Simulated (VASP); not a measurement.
Input of a VASP 6.6.1 run:

INCAR

```
  PREC = Accurate
  ENCUT = 520
  EDIFF = 1E-6
  ISMEAR = 0
  SIGMA = 0.1
  LREAL = F
  LASPH = T
  NELM = 60
  ALGO = Normal
  ISIF = 2
  LWAVE = F
  LCHARG = F
  GGA = PE
  NBANDS = 23
```

The input KPOINTS:

```
regular mesh
0
Gamma
  10 10 10
```

The input POSCAR:

```
AlFe3B
1.0
    3.7781493244      0.0000000000      0.0000000000
    0.0000000000      3.7781493244      0.0000000000
    0.0000000000      0.0000000000      3.7781493244
Al Fe B
1 3 1
Direct
    0.5000000000      0.5000000000      0.5000000000
    0.5000000000      0.0000000000      0.0000000000
    0.0000000000      0.5000000000      0.0000000000
    0.0000000000      0.0000000000      0.5000000000
    0.0000000000      0.0000000000      0.0000000000
```

Potentials or basis: VASP PAW PBE potentials, release 64 (Al, Fe, B).

The run is started by

```bash
$ cat potpaw_PBE.64/Al/POTCAR potpaw_PBE.64/Fe/POTCAR potpaw_PBE.64/B/POTCAR > POTCAR
$ mpirun -np 1 vasp_std > vasp.out
```

Question: Predict the band gap on the k mesh.

Answer: Zero (bands 15 and 16 overlap by 0.18 eV).

Question: Predict the pressure.

Answer: 0.4 GPa.

Caveat: the run has no spin polarisation. Spin polarisation is off, so any magnetic state and its effect on volume and gap are missing.

Run time: the PBE single point behind this (5 atoms in its input) took 35 s on one MPI rank of Intel Xeon 6975P-C (Granite Rapids). The host was shared, so the time is rough.
